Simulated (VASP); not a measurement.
# TaS2 in VASP: single point with PBE

Aim: the single point of TaS2 with PBE.

Program: VASP 6.6.1. These are calculated values, not measurements. Logs are shortened: lines on timing, memory, paths and dates and some standing lists are left out, and cuts for length are marked.

### Step 1. The cell of the first run

The cell holds a slab with vacuum, 3 atoms: a = 3.306 Å, b = 3.306 Å, c = 25.920 Å, α = 90.00°, β = 90.00°, γ = 120.00°.

### Step 2. Single point, PBE

The input, INCAR:

```
PREC = Accurate
ENCUT = 400
EDIFF = 1E-6
ISMEAR = 0
SIGMA = 0.04
LREAL = F
LASPH = T
NELM = 120
ALGO = Normal
ISIF = 2
LWAVE = F
LCHARG = T
LDIPOL = T
IDIPOL = 3
DIPOL = 0.5 0.5 0.358
GGA = PE
LELF = T
LVHAR = T
LVACPOTAV = T
NBANDS = 18
GGA_COMPAT = F
NELMDL = -8
```

The input, KPOINTS:

```
regular mesh
0
Gamma
  12 12 1
```

The input, POSCAR:

```
TaS2
1.0
    3.3063608228      0.0000000000      0.0000000000
   -1.6531804114      2.8633924666      0.0000000000
    0.0000000000      0.0000000000     25.9200000000
S Ta
2 1
Direct
    0.6666666667      0.3333333333      0.2974831545
    0.6666666667      0.3333333333      0.4184831998
    0.3333333333      0.6666666667      0.3580168822
```

Potentials or basis: VASP PAW PBE potentials, release 64 (S, Ta_pv).

Started as:

```
$ cat potpaw_PBE.64/S/POTCAR potpaw_PBE.64/Ta_pv/POTCAR > POTCAR
$ mpirun -np 1 vasp_std > vasp.out
```

OUTCAR:

```text
PREC = Accurate
   ENCUT = 400
   EDIFF = 1E-6
   ISMEAR = 0
   LREAL = F
   LASPH = T
   NELM = 120
   ISIF = 2
   GGA = PE
   NELMDL = -8

 ion  position               nearest neighbor table
   1  0.667  0.333  0.297-   3 2.47   3 2.47   3 2.47
   2  0.667  0.333  0.418-   3 2.47   3 2.47   3 2.47
   3  0.333  0.667  0.358-   2 2.47   2 2.47   2 2.47   1 2.47   1 2.47   1 2.47

  LATTYP: Found a hexagonal cell.
 ALAT       =     3.3063608228
 C/A-ratio  =     7.8394347711

  Lattice vectors:

 A1 = (   3.3063608228,   0.0000000000,   0.0000000000)
 A2 = (  -1.6531804114,   2.8633924666,   0.0000000000)
 A3 = (   0.0000000000,   0.0000000000,  25.9200000000)

Analysis of symmetry for initial positions (statically):
=====================================================================
 Subroutine PRICEL returns:
 Original cell was already a primitive cell.

 Routine SETGRP: Setting up the symmetry group for a
 hexagonal supercell.

 Subroutine GETGRP returns: Found  6 space group operations
 (whereof  6 operations were pure point group operations)
 out of a pool of 24 trial point group operations.

The static configuration has the point symmetry C_3v.

Analysis of symmetry for dynamics (positions and initial velocities):
=====================================================================
 Subroutine PRICEL returns:
 Original cell was already a primitive cell.

 Routine SETGRP: Setting up the symmetry group for a
 hexagonal supercell.

 Subroutine GETGRP returns: Found  6 space group operations
 (whereof  6 operations were pure point group operations)
 out of a pool of 24 trial point group operations.

The dynamic configuration has the point symmetry C_3v.

 Subroutine INISYM returns: Found  6 space group operations
 (whereof  6 operations are pure point group operations),
 and found     1 'primitive' translations

----------------------------------------------------------------------------------------

                                     Primitive cell

  volume of cell :     245.3952

  direct lattice vectors                    reciprocal lattice vectors
     3.306360823  0.000000000  0.000000000     0.302447329  0.174618047  0.000000000
    -1.653180411  2.863392467  0.000000000     0.000000000  0.349236094  0.000000000
     0.000000000  0.000000000 25.920000000     0.000000000  0.000000000  0.038580247

  length of vectors
     3.306360823  3.306360823 25.920000000     0.349236094  0.349236094  0.038580247

  position of ions in fractional coordinates (direct lattice)
     0.666666667  0.333333333  0.297483155
     0.666666667  0.333333333  0.418483200
     0.333333333  0.666666667  0.358016882

  ion indices of the primitive-cell ions
   primitive index   ion index
                 1           1
                 2           2
                 3           3

----------------------------------------------------------------------------------------

 KPOINTS: regular mesh

Automatic generation of k-mesh.
 Grid dimensions read from file:
 generate k-points for:   12   12    1

 Generating k-lattice:

  Cartesian coordinates                     Fractional coordinates (reciprocal lattice)
     0.025203944  0.014551504  0.000000000     0.083333333 -0.000000000  0.000000000
     0.000000000  0.029103008  0.000000000     0.000000000  0.083333333  0.000000000
     0.000000000  0.000000000  0.038580247     0.000000000  0.000000000  1.000000000

  Length of vectors
     0.029103008  0.029103008  0.038580247

  Shift w.r.t. Gamma in fractional coordinates (k-lattice)
     0.000000000  0.000000000  0.000000000

 Subroutine IBZKPT returns following result:
 ===========================================

 Found     19 irreducible k-points:

 Following reciprocal coordinates:
            Coordinates               Weight
  0.000000  0.000000  0.000000      1.000000
  0.083333 -0.000000  0.000000      6.000000
  0.166667 -0.000000  0.000000      6.000000
  0.250000 -0.000000  0.000000      6.000000
  0.333333 -0.000000  0.000000      6.000000
  0.416667 -0.000000  0.000000      6.000000
[... 11 lines left out ...]
  0.333333  0.250000  0.000000     12.000000
  0.333333  0.333333  0.000000      2.000000
   k-points           NKPTS =     19   k-points in BZ     NKDIM =     19   number of bands    NBANDS=     18
   number of dos      NEDOS =    301   number of ions     NIONS =      3
   total plane-waves  NPLWV = 103680
   dimension x,y,z NGX =    24 NGY =   24 NGZ =  180
   dimension x,y,z NGXF=    48 NGYF=   48 NGZF=  360
   ions per type =               2   1
   NGX,Y,Z   is equivalent  to a cutoff of  12.07, 12.07, 11.54 a.u.
   NGXF,Y,Z  is equivalent  to a cutoff of  24.13, 24.13, 23.09 a.u.
 SYSTEM =  unknown system
   PREC   = accura    normal or accurate (medium, high low for compatibility)
   ISTART =      0    job   : 0-new  1-cont  2-samecut
   ICHARG =      2    charge: 1-file 2-atom 10-const
   ISPIN  =      1    spin polarized calculation?
   LNONCOLLINEAR =      F non collinear calculations
   LSORBIT =      F    spin-orbit coupling
   LASPH  =      T    aspherical Exc in radial PAW
   ENCUT  =  400.0 eV  29.40 Ry    5.42 a.u.   5.39  5.39 42.27*2*pi/ulx,y,z
   NELM   =    120;   NELMIN=  2; NELMDL= -8     # of ELM steps
   EDIFF  = 0.1E-05   stopping-criterion for ELM
   LREAL  =      F    real-space projection
   EDIFFG = 0.1E-04   stopping-criterion for IOM
   NSW    =      0    number of steps for IOM
   IBRION =     -1    ionic relax: 0-MD 1-quasi-New 2-CG
   NFREE  =      0    steps in history (QN), initial steepest desc. (CG)
   ISIF   =      2    stress and relaxation
   ISYM   =      2    0-nonsym 1-usesym 2-fastsym
   POTIM  = 0.5000    time-step for ionic-motion
   TEBEG  =    0.0;   TEEND  =   0.0 temperature during run
   PSTRESS=    0.0 pullay stress
   NELECT =      23.0000    total number of electrons
   NUPDOWN=      -1.0000    fix difference up-down
   EMIN   =  10.00;   EMAX   =-10.00  energy-range for DOS
   EFERMI =   0.00;   METHOD = LEGACY
   ISMEAR =     0;   SIGMA  =   0.04  broadening in eV -4-tet -1-fermi 0-gaus
   EFERMI_NEDOS =   21; number of points for ismear=-14 and -15
   IALGO  =     38    algorithm
   IMIX   =      4    mixing-type and parameters
     AMIX     =   0.40;   BMIX     =  1.00
     AMIX_MAG =   1.60;   BMIX_MAG =  1.00
  volume/ion in A,a.u.               =      81.80       552.00
  Fermi-wavevector in a.u.,A,eV,Ry     =   0.743639  1.405274  7.524005  0.552999
  Thomas-Fermi vector in A             =   1.838802
   LORBIT       =      0    0 simple, 1 ext, 2 COOP (PROOUT), +10 PAW based schemes
   GGA     = PE    functional components
   LHFCALC =     F    Hartree Fock is set to
   AEXX    =    0.0000 exact exchange contribution
   IVDW    =     0    specifies the selected vdW correction
   LEPSILON=     F    determine dielectric tensor
   LRPA    =     F    only Hartree local field effects (RPA)
 non-spin polarized calculation
 Gauss-broadening in eV      SIGMA  =   0.04
  energy-cutoff  :      400.00
  volume of cell :      245.40
 maximum number of plane-waves:      4549
 NGX is ok and might be reduce to    24
   NGX = 11   NGY = 11   NGZ = 85

 number of electron      22.9999994 magnetization

 dipolmoment           0.000000      0.000000     -0.000210 electrons x Angstroem

 Free energy of the ion-electron system (eV)
  ---------------------------------------------------
  ext. energy  EPLUGINS =         0.00000000
  ---------------------------------------------------
  free energy    TOTEN  =       -23.20644349 eV

  energy without entropy =      -23.20510486  energy(sigma->0) =      -23.20577418

 E-fermi :  -3.3909     XC(G=0):  -2.8665

 val. band max:       -3.4457622541   @ k =   0.1667   0.1667   0.0000
 cond. band min:      -3.3895688414   @ k =   0.2500  -0.0000   0.0000
 fundamental gap:      0.0561934127
 Fermi energy:        -3.3909257216

 k-point     1 :       0.0000    0.0000    0.0000
  band No.  band energies     occupation
      1     -37.8848      2.00000
      2     -37.7615      2.00000
      3     -37.7615      2.00000
      4     -17.4622      2.00000
      5     -15.8985      2.00000
      6      -9.0355      2.00000
[... 10 lines left out ...]
     17       1.3649      0.00000
     18       2.2012      0.00000

 k-point     2 :       0.0833   -0.0000    0.0000
  band No.  band energies     occupation
      1     -37.8807      2.00000
      2     -37.7837      2.00000
      3     -37.7666      2.00000
      4     -17.3614      2.00000
      5     -15.8677      2.00000
      6      -8.9127      2.00000
[... 10 lines left out ...]
     17       1.7996      0.00000
     18       2.3321      0.00000

 k-point     3 :       0.1667   -0.0000    0.0000
  band No.  band energies     occupation
      1     -37.8692      2.00000
      2     -37.8440      2.00000
      3     -37.7804      2.00000
      4     -17.0763      2.00000
      5     -15.7806      2.00000
      6      -8.5789      2.00000
[... 10 lines left out ...]
     17       2.5076      0.00000
     18       2.7045      0.00000

 k-point     4 :       0.2500   -0.0000    0.0000
  band No.  band energies     occupation
      1     -37.9253      2.00000
      2     -37.8536      2.00000
      3     -37.7993      2.00000
      4     -16.6590      2.00000
      5     -15.6541      2.00000
      6      -8.2276      2.00000
[... 270 lines left out ...]
      4     -15.6920      2.00000
      5     -15.3481      2.00000
      6      -8.4349      2.00000
[... 10 lines left out ...]
     17       3.7768      0.00000
     18       4.7319      0.00000

 k-point    18 :       0.3333    0.2500    0.0000
  band No.  band energies     occupation
      1     -38.0288      2.00000
      2     -37.9301      2.00000
      3     -37.8164      2.00000
      4     -15.4900      2.00000
      5     -15.2802      2.00000
      6      -8.3926      2.00000
[... 10 lines left out ...]
     17       3.3598      0.00000
     18       4.5677      0.00000

 k-point    19 :       0.3333    0.3333    0.0000
  band No.  band energies     occupation
      1     -38.0048      2.00000
      2     -37.9677      2.00000
      3     -37.8143      2.00000
      4     -15.4167      2.00000
      5     -15.2516      2.00000
      6      -8.3912      2.00000
[... 10 lines left out ...]
     17       3.6835      0.00000
     18       3.9295      0.00000

------------------------ aborting loop because EDIFF is reached ----------------------------------------

  FORCE on cell =-STRESS in cart. coord.  units (eV):
  Direction    XX          YY          ZZ          XY          YZ          ZX
  --------------------------------------------------------------------------------------
  -------------------------------------------------------------------------------------
  Total        1.0694123      1.0694123      0.3522304      0.0000000      0.0000000      0.0000000
  in kB        6.9821575      6.9821575      2.2997008      0.0000000      0.0000000      0.0000000
  external PRESSURE =       5.4213386 kB  Pullay stress =       0.0000000 kB

 VOLUME and BASIS-vectors are now :
 -----------------------------------------------------------------------------
  energy-cutoff  :      400.00
  volume of cell :      245.40
      direct lattice vectors                 reciprocal lattice vectors
     3.306360823  0.000000000  0.000000000     0.302447329  0.174618047  0.000000000
    -1.653180411  2.863392467  0.000000000     0.000000000  0.349236094  0.000000000
     0.000000000  0.000000000 25.920000000     0.000000000  0.000000000  0.038580247

 POSITION                                       TOTAL-FORCE (eV/Angst)
 -----------------------------------------------------------------------------------
      1.65318      0.95446      7.71076         0.000000     -0.000000     -0.109680
      1.65318      0.95446     10.84708         0.000000      0.000000      0.130328
     -0.00000      1.90893      9.27980        -0.000000      0.000000     -0.020648
 -----------------------------------------------------------------------------------
    total drift:                               -0.000000      0.000000      0.000057

  FREE ENERGIE OF THE ION-ELECTRON SYSTEM (eV)
  ---------------------------------------------------
  free  energy   TOTEN  =       -23.2064434874 eV

  energy  without entropy=      -23.2051048630  energy(sigma->0) =      -23.20577418

 vacuum level on the upper side and lower side of the slab         2.496         2.500
```

It took 94 s on 1 thread of Intel Xeon 8481C, shared host; peak memory 0.32 GiB.

Results:

```
Free energy            : -23.2064 eV
Largest force          : 0.130 eV/Å
Band gap on the k mesh : zero (an odd number of electrons rules out a gap without spin polarisation)
```

Forces in eV/Å, atoms in the order of the input:
```
S    0.000  0.000 -0.110
S    0.000  0.000  0.130
Ta   0.000  0.000 -0.021
```

Caveat: spin-orbit coupling is left out, which moves the levels of the heavy elements; an odd number of electrons without spin polarisation forces a metal; a magnetic or distorted state may lie lower.

The gap in the log of VASP goes by the Fermi energy; the results here count the filled bands.